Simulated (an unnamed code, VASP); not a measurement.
## One calculation of TiAl, two programs

```xyz
2
Lattice="3.2038 0.0000 0.0000 0.0000 3.2038 0.0000 0.0000 0.0000 3.0618" Properties=species:S:1:pos:R:3 pbc="T T T"
Ti    0.0000    0.0000    0.0000
Al    1.6019    1.6019    1.5309
```

Change from the starting cell: strain +0.015 along x and y, -0.030 along z, atoms carried along.

Alike in both runs: task single point; functional PBEsol; k mesh 20 × 20 × 20; occupations gaussian, width 0.15 eV; no spin polarisation.

```csv
,VASP,unnamed code
version,VASP 6.6.1,unnamed code
potentials or method,"VASP PAW PBE potentials, release 64 (Ti_sv, Al)","scalar-relativistic, plane waves, PAW"
plane-wave cutoff (eV),520,420
valence electrons in the cell,15,15
```

```tsv
	VASP	unnamed code	unnamed code less VASP
gap on the k mesh at the Fermi level (eV)	none	none	-
pressure (GPa)	0.2	0.2	-0.03
traceless stress, the component that is largest in VASP (GPa)	-0.91	-0.91	0.000
```

VASP's potentials were made for PBE, not for PBEsol. A gap of «none» marks a metal or a gap that the smearing closes. The functional is the same, so the differences come from potentials, cutoffs and numerics.

Run times:

|  | VASP | unnamed code |
| --- | --- | --- |
| wall time | not given | 3.2 s |
| run on | 1 core | 2 threads |
| processor | AMD EPYC 9R45 (Zen 5) | AMD EPYC 9R45 (Zen 5) |
| launch command | `mpirun -np 1 vasp_std > vasp.out` | `dft run input.yaml --threads 2 --pin off --max-ram 5120MiB --backend cpu --events-out ev --progress --plain --runs-dir out` |

Each time is that of a single run on a host shared with other jobs, which can slow it. A run may also have computed things that aren't shown. The unnamed code was a development build.
